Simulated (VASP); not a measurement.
# WS2 (R3m) in VASP: notebook

The runs below take WS2 through single point, relaxation of cell and atoms, with LDA.

Program: VASP 6.6.1. These are calculated values, not measurements. Logs are shortened: lines on timing, memory, paths and dates and some standing lists are left out, and cuts for length are marked.

## Step 1: The cell of the first run

It takes space group R3m (No. 160, trigonal). The conventional cell has a = 3.130 Å, b = 3.130 Å, c = 18.168 Å, α = 90.00°, β = 90.00°, γ = 120.00°. W (site symmetry 3m) has 6 S at 2.39 Å and 6 W at 3.13 Å within 3.2 Å. S (site symmetry 3m) has 3 W at 2.39 Å and 7 S at 3.12 to 3.13 Å within 3.2 Å. S (site symmetry 3m) has 3 W at 2.39 Å and 7 S at 3.12 to 3.13 Å within 3.2 Å.

## Step 2: Single point, LDA

INCAR

```
ALGO     = Normal         # electronic algorithm
EDIFF    = 1E-7           # SCF threshold, eV
ENCUT    = 520            # plane-wave cutoff, eV
ISIF     = 2              # what is computed and relaxed
ISMEAR   = 0              # smearing method
LASPH    = T              # aspherical terms in the spheres
LCHARG   = F              # write CHGCAR
LREAL    = F              # projectors in reciprocal space
LWAVE    = F              # write WAVECAR
NBANDS   = 20             # bands
NELM     = 100            # most SCF steps
PREC     = Accurate       # precision mode
SIGMA    = 0.02           # smearing width, eV
```

KPOINTS

```
k-points
0
Gamma
  12 12 12
```

POSCAR

```
WS2
1.0
    1.5650596870      0.9035876316      6.0560293120
   -1.5650596870      0.9035876316      6.0560293120
    0.0000000000     -1.8071752632      6.0560293120
W S
1 2
Direct
    0.0006581291      0.0006581291      0.0006581291
    0.2481510820      0.2481510820      0.2481510820
    0.4198907889      0.4198907889      0.4198907889
```

Potentials or basis: VASP PAW LDA potentials, release 64 (W_sv, S).

Started as:

```bash
$ cat potpaw_LDA.64/W_sv/POTCAR potpaw_LDA.64/S/POTCAR > POTCAR
$ mpirun -np 1 vasp_std > vasp.out
```

OUTCAR:

```text
EDIFF = 1E-7
   ENCUT = 520
   ISIF = 2
   ISMEAR = 0
   LASPH = T
   LREAL = F
   NELM = 100
   PREC = Accurate

 ion  position               nearest neighbor table
   1  0.001  0.001  0.001-   2 2.39   2 2.39   2 2.39   3 2.39   3 2.39   3 2.39
   2  0.248  0.248  0.248-   1 2.39   1 2.39   1 2.39
   3  0.420  0.420  0.420-   1 2.39   1 2.39   1 2.39

  LATTYP: Found a trigonal (rhomboedric) cell.
 ALAT       =     6.3199187858
 COS(alpha) =     0.8773496447

  Lattice vectors:

 A1 = (   1.5650596870,   0.9035876316,   6.0560293120)
 A2 = (  -1.5650596870,   0.9035876316,   6.0560293120)
 A3 = (   0.0000000000,  -1.8071752632,   6.0560293120)

Analysis of symmetry for initial positions (statically):
=====================================================================
 Subroutine PRICEL returns:
 Original cell was already a primitive cell.

 Routine SETGRP: Setting up the symmetry group for a
 trigonal (rhombohedral) supercell.

 Subroutine GETGRP returns: Found  6 space group operations
 (whereof  6 operations were pure point group operations)
 out of a pool of 12 trial point group operations.

The static configuration has the point symmetry C_3v.

Analysis of symmetry for dynamics (positions and initial velocities):
=====================================================================
 Subroutine PRICEL returns:
 Original cell was already a primitive cell.

 Routine SETGRP: Setting up the symmetry group for a
 trigonal (rhombohedral) supercell.

 Subroutine GETGRP returns: Found  6 space group operations
 (whereof  6 operations were pure point group operations)
 out of a pool of 12 trial point group operations.

The dynamic configuration has the point symmetry C_3v.

 Subroutine INISYM returns: Found  6 space group operations
 (whereof  6 operations are pure point group operations),
 and found     1 'primitive' translations

----------------------------------------------------------------------------------------

                                     Primitive cell

  volume of cell :      51.3855

  direct lattice vectors                    reciprocal lattice vectors
     1.565059687  0.903587632  6.056029312     0.319476633  0.184449920  0.055041565
[... 83 lines left out ...]
   LNONCOLLINEAR =      F non collinear calculations
   LSORBIT =      F    spin-orbit coupling
   LASPH  =      T    aspherical Exc in radial PAW
   ENCUT  =  520.0 eV  38.22 Ry    6.18 a.u.  11.75 11.75 11.75*2*pi/ulx,y,z
   NELM   =    100;   NELMIN=  2; NELMDL= -5     # of ELM steps
   EDIFF  = 0.1E-06   stopping-criterion for ELM
   LREAL  =      F    real-space projection
   EDIFFG = 0.1E-05   stopping-criterion for IOM
   NSW    =      0    number of steps for IOM
   IBRION =     -1    ionic relax: 0-MD 1-quasi-New 2-CG
   NFREE  =      0    steps in history (QN), initial steepest desc. (CG)
   ISIF   =      2    stress and relaxation
   ISYM   =      2    0-nonsym 1-usesym 2-fastsym
   POTIM  = 0.5000    time-step for ionic-motion
   TEBEG  =    0.0;   TEEND  =   0.0 temperature during run
   PSTRESS=    0.0 pullay stress
   NELECT =      26.0000    total number of electrons
   NUPDOWN=      -1.0000    fix difference up-down
   EMIN   =  10.00;   EMAX   =-10.00  energy-range for DOS
   EFERMI =   0.00;   METHOD = LEGACY
   ISMEAR =     0;   SIGMA  =   0.02  broadening in eV -4-tet -1-fermi 0-gaus
   EFERMI_NEDOS =   21; number of points for ismear=-14 and -15
   IALGO  =     38    algorithm
   IMIX   =      4    mixing-type and parameters
     AMIX     =   0.40;   BMIX     =  1.00
     AMIX_MAG =   1.60;   BMIX_MAG =  1.00
  volume/ion in A,a.u.               =      17.13       115.59
  Fermi-wavevector in a.u.,A,eV,Ry     =   1.304525  2.465195 23.154205  1.701786
  Thomas-Fermi vector in A             =   2.435455
   LORBIT       =      0    0 simple, 1 ext, 2 COOP (PROOUT), +10 PAW based schemes
   GGA     = CA    functional components
   LHFCALC =     F    Hartree Fock is set to
   AEXX    =    0.0000 exact exchange contribution
   IVDW    =     0    specifies the selected vdW correction
   LEPSILON=     F    determine dielectric tensor
   LRPA    =     F    only Hartree local field effects (RPA)
 non-spin polarized calculation
 Gauss-broadening in eV      SIGMA  =   0.02
  energy-cutoff  :      520.00
  volume of cell :       51.39
 maximum number of plane-waves:      1403
   NGX = 23   NGY = 23   NGZ = 23

 number of electron      26.0000000 magnetization

 Free energy of the ion-electron system (eV)
  ---------------------------------------------------
  ext. energy  EPLUGINS =         0.00000000
  ---------------------------------------------------
  free energy    TOTEN  =       -26.25864251 eV

  energy without entropy =      -26.25864251  energy(sigma->0) =      -26.25864251

 E-fermi :   8.0535     XC(G=0): -11.4330

 val. band max:        7.8508931483   @ k =   0.5000   0.5000   0.5000
 cond. band min:       8.7352714676   @ k =  -0.1667   0.1667   0.0000
 fundamental gap:      0.8843783194
 Fermi energy:         8.0535212882

 k-point     1 :       0.0000    0.0000    0.0000
  band No.  band energies     occupation
      1     -66.3500      2.00000
      2     -30.9127      2.00000
      3     -30.6929      2.00000
      4     -30.6929      2.00000
      5      -7.9640      2.00000
      6      -5.8289      2.00000
[... 541 lines left out ...]
     19      16.0268      0.00000
     20      16.1677      0.00000

 [... further k-points ...]

------------------------ aborting loop because EDIFF is reached ----------------------------------------

  FORCE on cell =-STRESS in cart. coord.  units (eV):
  Direction    XX          YY          ZZ          XY          YZ          ZX
  --------------------------------------------------------------------------------------
  -------------------------------------------------------------------------------------
  Total        0.1273262      0.1273262      0.1313350      0.0000000      0.0000000      0.0000000
  in kB        3.9699765      3.9699765      4.0949703      0.0000000      0.0000000      0.0000000
  external PRESSURE =       4.0116411 kB  Pullay stress =       0.0000000 kB

 VOLUME and BASIS-vectors are now :
 -----------------------------------------------------------------------------
  energy-cutoff  :      520.00
  volume of cell :       51.39
      direct lattice vectors                 reciprocal lattice vectors
     1.565059687  0.903587632  6.056029312     0.319476633  0.184449920  0.055041565
    -1.565059687  0.903587632  6.056029312    -0.319476633  0.184449920  0.055041565
     0.000000000 -1.807175263  6.056029312     0.000000000 -0.368899841  0.055041565

 POSITION                                       TOTAL-FORCE (eV/Angst)
 -----------------------------------------------------------------------------------
      0.00000      0.00000      0.01196         0.000000      0.000000      0.000416
      0.00000      0.00000      4.50843         0.000000      0.000000     -0.047683
      0.00000      0.00000      7.62861         0.000000     -0.000000      0.047267
 -----------------------------------------------------------------------------------
    total drift:                                0.000000      0.000000      0.000050

  FREE ENERGIE OF THE ION-ELECTRON SYSTEM (eV)
  ---------------------------------------------------
  free  energy   TOTEN  =       -26.2586425056 eV

  energy  without entropy=      -26.2586425056  energy(sigma->0) =      -26.25864251
```

Wall time 3.7 min (1 thread of Intel Xeon 6975P-C (Granite Rapids), shared host); peak memory 0.38 GiB.

Results:

```yaml
Free_energy: -26.2586 eV
Pressure: 0.4 GPa
Largest_force: 0.048 eV/Å
Band_gap_on_the_k_mesh: 0.88 eV (least direct gap 1.98 eV)
```

Forces in eV/Å, atoms in the order of the input:
```
W    0.000  0.000  0.000
S    0.000  0.000 -0.048
S    0.000  0.000  0.047
```

Levels at points of the mesh, in eV from the valence-band top:
```
           k point  band 10  band 11  band 12  band 13  band 14  band 15  band 16  band 17
(0.00, 0.00, 0.00)    -2.36    -2.36    -1.47    -1.43     2.20     2.20     2.55     2.55
(0.50, 0.00, 0.00)    -4.28    -2.63    -1.82    -1.79     2.32     2.53     3.61     3.84
(0.50, 0.50, 0.00)    -4.18    -3.32    -2.04    -1.61     2.27     2.71     3.15     4.45
(0.50, 0.50, 0.50)    -3.64    -2.31    -2.31     0.00     2.30     2.30     2.39     2.39
```

Caveat: spin-orbit coupling is left out, which moves the levels of the heavy elements. A k mesh can miss the band edges.

## Step 3: Relaxation of cell and atoms, LDA

This run uses another cell than the first one, of 17.38 Å³/atom.

INCAR

```
SYSTEM = WS2
  PREC = Accurate
  ENCUT = 600
  EDIFF = 1E-7
  ISMEAR = 0
  SIGMA = 0.02
  LREAL = .FALSE.
  LASPH = .TRUE.
  NELM = 100
  ALGO = Normal
  ISIF = 3
  LWAVE = .FALSE.
  LCHARG = .FALSE.
  IBRION = 2
  NSW = 70
  EDIFFG = -0.005
```

KPOINTS

```
Automatic mesh
0
G
  12 12 12
  0 0 0
```

POSCAR

```
WS2
1.0
    1.5786015499      0.9114060298      6.0393062445
   -1.5786015499      0.9114060298      6.0393062445
    0.0000000000     -1.8228120595      6.0393062445
W S
1 2
Direct
    0.0006554627      0.0006554627      0.0006554627
    0.2472223804      0.2472223804      0.2472223804
    0.4208221569      0.4208221569      0.4208221569
```

Potentials or basis: VASP PAW LDA potentials, release 64 (W_sv, S).

Started as:

```bash
$ cat potpaw_LDA.64/W_sv/POTCAR potpaw_LDA.64/S/POTCAR > POTCAR
$ mpirun -np 1 vasp_std > vasp.out
```

Run time: 33 min. Hardware: 1 thread of Intel Xeon 6975P-C (Granite Rapids), shared host; peak memory 0.44 GiB.

Results (log left out):

```
Free energy                           : -26.2598 eV
Relaxed volume                        : 17.16 Å³/atom
Relaxed cell                          : a = 6.321 Å, b = 6.321 Å, c = 6.321 Å, α = 28.70°, β = 28.70°, γ = 28.70°
Space group after relaxing (to 0.1 Å) : R3m (No. 160)
Energy gained by relaxing             : 4.8 meV/atom
Ionic steps                           : 13
Pressure after relaxing               : 0.0 GPa
Band gap on the k mesh                : 0.88 eV (least direct gap 1.97 eV)
```

The path:
```csv
step,energy change (eV),largest force (eV/Å),pressure (GPa),volume (Å³)
1,0.0000,0.4110,-3.77,52.13
2,0.0658,1.1639,10.08,49.11
3,-0.0134,0.0132,-0.12,51.23
4,-0.0134,0.0219,-0.05,51.21
5,-0.0139,0.0245,0.06,51.14
6,-0.0139,0.0248,0.06,51.14
7,-0.0139,0.0245,0.04,51.18
8,-0.0141,0.0265,-0.02,51.28
9,-0.0142,0.0306,-0.14,51.49
10,-0.0143,0.0056,0.03,51.48
11,-0.0143,0.0056,0.02,51.48
12,-0.0143,0.0059,0.01,51.48
13,-0.0143,0.0002,0.00,51.48
```

Final structure:
```xyz
3
Lattice="1.5665 0.9044 6.0566 -1.5665 0.9044 6.0566 0.0000 -1.8088 6.0566" Properties=species:S:1:pos:R:3 pbc="T T T"
W     0.0000    0.0000    0.0120
S     0.0000    0.0000    4.5079
S     0.0000    0.0000    7.6304
```

Levels at points of the mesh, in eV from the valence-band top:
```
           k point  band 9  band 10  band 11  band 12  band 13  band 14  band 15  band 16  band 17
(0.00, 0.00, 0.00)   -3.62    -2.35    -2.35    -1.46    -1.43     2.19     2.19     2.54     2.54
(0.50, 0.00, 0.00)   -5.46    -4.27    -2.62    -1.81    -1.79     2.31     2.53     3.60     3.82
(0.50, 0.50, 0.00)   -5.11    -4.17    -3.32    -2.04    -1.61     2.25     2.70     3.14     4.44
(0.50, 0.50, 0.50)   -3.64    -3.64    -2.31    -2.31     0.00     2.29     2.29     2.38     2.38
```

Caveat: spin-orbit coupling is left out, which moves the levels of the heavy elements. A k mesh can miss the band edges.
